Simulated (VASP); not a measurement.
# AcCl (R-3m) in VASP: single point with PBE

Aim: the single point of AcCl with PBE.

All numbers are computed with VASP 6.6.1; they aren't measurements. Logs are shortened: lines on timing, memory, paths and dates and some standing lists are left out, and cuts for length are marked.

## 1. The cell of the first run

Symmetry: R-3m, No. 166, trigonal system. Conventional cell: a = 4.411 Å, b = 4.411 Å, c = 29.671 Å, α = 90.00°, β = 90.00°, γ = 120.00°. Ac (site symmetry 3m) has 3 Cl at 3.13 Å and 3 Ac at 4.11 Å within 4.2 Å. Cl (site symmetry 3m) has 3 Ac at 3.13 Å and 3 Cl at 3.95 Å within 4.1 Å.

## 2. Single point, PBE

Input file INCAR:

```
SYSTEM = AcCl
ALGO = Normal ; EDIFF = 1E-7
ENCUT = 520 ; GGA = PE
ISIF = 2 ; ISMEAR = 0
LASPH = .True. ; LCHARG = .False.
LREAL = .False. ; LWAVE = .False.
NBANDS = 26 ; NELM = 100
PREC = Accurate ; SIGMA = 0.05
```

Input file KPOINTS:

```
k-points
0
Gamma
  6 6 6
  0 0 0
```

Input file POSCAR:

```
AcCl
1.0
    2.2055605523      1.2733809786      9.8904181435
   -2.2055605523      1.2733809786      9.8904181435
    0.0000000000     -2.5467619571      9.8904181435
Ac Cl
2 2
Direct
    0.2210100000      0.2210100000      0.2210100000
    0.7789900000      0.7789900000      0.7789900000
    0.3843000000      0.3843000000      0.3843000000
    0.6157000000      0.6157000000      0.6157000000
```

Potentials or basis: VASP PAW PBE potentials, release 64 (Ac, Cl).

Started as:

```
> cat potpaw_PBE.64/Ac/POTCAR potpaw_PBE.64/Cl/POTCAR > POTCAR
> mpirun -np 1 vasp_std > vasp.out
```

OUTCAR:

```text
SYSTEM = AcCl
   EDIFF = 1E-7
   ENCUT = 520
   GGA = PE
   ISIF = 2
   ISMEAR = 0
   LASPH = .True.
   LREAL = .False.
   NELM = 100
   PREC = Accurate

 ion  position               nearest neighbor table
   1  0.221  0.221  0.221-   4 3.13   4 3.13   4 3.13
   2  0.779  0.779  0.779-   3 3.13   3 3.13   3 3.13
   3  0.384  0.384  0.384-   2 3.13   2 3.13   2 3.13
   4  0.616  0.616  0.616-   1 3.13   1 3.13   1 3.13

  LATTYP: Found a trigonal (rhomboedric) cell.
 ALAT       =    10.2130488846
 COS(alpha) =     0.9067267423

  Lattice vectors:

 A1 = (   2.2055605523,   1.2733809786,   9.8904181435)
 A2 = (  -2.2055605523,   1.2733809786,   9.8904181435)
 A3 = (   0.0000000000,  -2.5467619571,   9.8904181435)

Analysis of symmetry for initial positions (statically):
=====================================================================
 Subroutine PRICEL returns:
 Original cell was already a primitive cell.

 Routine SETGRP: Setting up the symmetry group for a
 trigonal (rhombohedral) supercell.

 Subroutine GETGRP returns: Found 12 space group operations
 (whereof 12 operations were pure point group operations)
 out of a pool of 12 trial point group operations.

The static configuration has the point symmetry D_3d.

Analysis of symmetry for dynamics (positions and initial velocities):
=====================================================================
 Subroutine PRICEL returns:
 Original cell was already a primitive cell.

 Routine SETGRP: Setting up the symmetry group for a
 trigonal (rhombohedral) supercell.

 Subroutine GETGRP returns: Found 12 space group operations
 (whereof 12 operations were pure point group operations)
 out of a pool of 12 trial point group operations.

The dynamic configuration has the point symmetry D_3d.

 Subroutine INISYM returns: Found 12 space group operations
 (whereof 12 operations are pure point group operations),
 and found     1 'primitive' translations

----------------------------------------------------------------------------------------

                                     Primitive cell

  volume of cell :     166.6646

  direct lattice vectors                    reciprocal lattice vectors
     2.205560552  1.273380979  9.890418143     0.226699738  0.130885155  0.033702653
    -2.205560552  1.273380979  9.890418143    -0.226699738  0.130885155  0.033702653
     0.000000000 -2.546761957  9.890418143     0.000000000 -0.261770310  0.033702653
[... 88 lines left out ...]
   EDIFF  = 0.1E-06   stopping-criterion for ELM
   LREAL  =      F    real-space projection
   EDIFFG = 0.1E-05   stopping-criterion for IOM
   NSW    =      0    number of steps for IOM
   IBRION =     -1    ionic relax: 0-MD 1-quasi-New 2-CG
   NFREE  =      0    steps in history (QN), initial steepest desc. (CG)
   ISIF   =      2    stress and relaxation
   ISYM   =      2    0-nonsym 1-usesym 2-fastsym
   POTIM  = 0.5000    time-step for ionic-motion
   TEBEG  =    0.0;   TEEND  =   0.0 temperature during run
   PSTRESS=    0.0 pullay stress
   NELECT =      36.0000    total number of electrons
   NUPDOWN=      -1.0000    fix difference up-down
   EMIN   =  10.00;   EMAX   =-10.00  energy-range for DOS
   EFERMI =   0.00;   METHOD = LEGACY
   ISMEAR =     0;   SIGMA  =   0.05  broadening in eV -4-tet -1-fermi 0-gaus
   EFERMI_NEDOS =   21; number of points for ismear=-14 and -15
   IALGO  =     38    algorithm
   IMIX   =      4    mixing-type and parameters
     AMIX     =   0.40;   BMIX     =  1.00
     AMIX_MAG =   1.60;   BMIX_MAG =  1.00
  volume/ion in A,a.u.               =      41.67       281.18
  Fermi-wavevector in a.u.,A,eV,Ry     =   0.982263  1.856208 13.127461  0.964841
  Thomas-Fermi vector in A             =   2.113333
   LORBIT       =      0    0 simple, 1 ext, 2 COOP (PROOUT), +10 PAW based schemes
   GGA     = PE    functional components
   LHFCALC =     F    Hartree Fock is set to
   AEXX    =    0.0000 exact exchange contribution
   IVDW    =     0    specifies the selected vdW correction
   LEPSILON=     F    determine dielectric tensor
   LRPA    =     F    only Hartree local field effects (RPA)
 non-spin polarized calculation
 Gauss-broadening in eV      SIGMA  =   0.05
  energy-cutoff  :      520.00
  volume of cell :      166.66
 maximum number of plane-waves:      4519
 NGX is ok and might be reduce to    80
   NGX = 37   NGY = 37   NGZ = 37

 number of electron      36.0000000 magnetization

 Free energy of the ion-electron system (eV)
  ---------------------------------------------------
  ext. energy  EPLUGINS =         0.00000000
  ---------------------------------------------------
  free energy    TOTEN  =       -17.38848436 eV

  energy without entropy =      -17.38239729  energy(sigma->0) =      -17.38544082

 E-fermi :   3.8912     XC(G=0):  -8.1062

 val. band max:        3.7788054180   @ k =  -0.3333   0.5000   0.3333
 cond. band min:       3.9092021156   @ k =  -0.1667   0.5000   0.1667
 fundamental gap:      0.1303966976
 Fermi energy:         3.8912432675

 k-point     1 :       0.0000    0.0000    0.0000
  band No.  band energies     occupation
      1     -32.1882      2.00000
      2     -32.1593      2.00000
      3     -12.8989      2.00000
      4     -12.7049      2.00000
      5     -11.6922      2.00000
      6     -11.6922      2.00000
[... 685 lines left out ...]
     25       7.4959      0.00000
     26       7.7172      0.00000

 [... further k-points ...]

------------------------ aborting loop because EDIFF is reached ----------------------------------------

  FORCE on cell =-STRESS in cart. coord.  units (eV):
  Direction    XX          YY          ZZ          XY          YZ          ZX
  --------------------------------------------------------------------------------------
  -------------------------------------------------------------------------------------
  Total       -2.4695002     -2.4695002     -0.6365816      0.0000000     -0.0000000      0.0000000
  in kB      -23.7397638    -23.7397638     -6.1195770      0.0000000     -0.0000000      0.0000000
  external PRESSURE =     -17.8663682 kB  Pullay stress =       0.0000000 kB

 VOLUME and BASIS-vectors are now :
 -----------------------------------------------------------------------------
  energy-cutoff  :      520.00
  volume of cell :      166.66
      direct lattice vectors                 reciprocal lattice vectors
     2.205560552  1.273380979  9.890418143     0.226699738  0.130885155  0.033702653
    -2.205560552  1.273380979  9.890418143    -0.226699738  0.130885155  0.033702653
     0.000000000 -2.546761957  9.890418143     0.000000000 -0.261770310  0.033702653

 POSITION                                       TOTAL-FORCE (eV/Angst)
 -----------------------------------------------------------------------------------
      0.00000      0.00000      6.55764         0.000000      0.000000      0.244443
      0.00000      0.00000     23.11361         0.000000     -0.000000     -0.244443
      0.00000      0.00000     11.40266         0.000000      0.000000      0.241470
      0.00000      0.00000     18.26859         0.000000     -0.000000     -0.241470
 -----------------------------------------------------------------------------------
    total drift:                                0.000000      0.000000     -0.000000

  FREE ENERGIE OF THE ION-ELECTRON SYSTEM (eV)
  ---------------------------------------------------
  free  energy   TOTEN  =       -17.3884843562 eV

  energy  without entropy=      -17.3823972897  energy(sigma->0) =      -17.38544082
```

It took 18 min on 1 thread of Intel Xeon 6975P-C (Granite Rapids), shared host; peak memory 1 GiB.

What came out:

```yaml
Free_energy: -17.3885 eV
Pressure: -1.8 GPa
Largest_force: 0.244 eV/Å
Band_gap_on_the_k_mesh: 0.01 eV
```

Forces on the atoms (eV/Å):
```
Ac   0.000  0.000  0.244
Ac   0.000  0.000 -0.244
Cl   0.000  0.000  0.241
Cl   0.000  0.000 -0.241
```

Stress tensor (GPa, compression positive):
```
-2.37  0.00  0.00
 0.00 -2.37  0.00
 0.00  0.00 -0.61
```

Caveat: the smearing spreads over this small gap; spin-orbit coupling is left out, which moves the levels of the heavy elements. A k mesh can miss the band edges.

The gap in the log of VASP goes by the Fermi energy; the results here count the filled bands.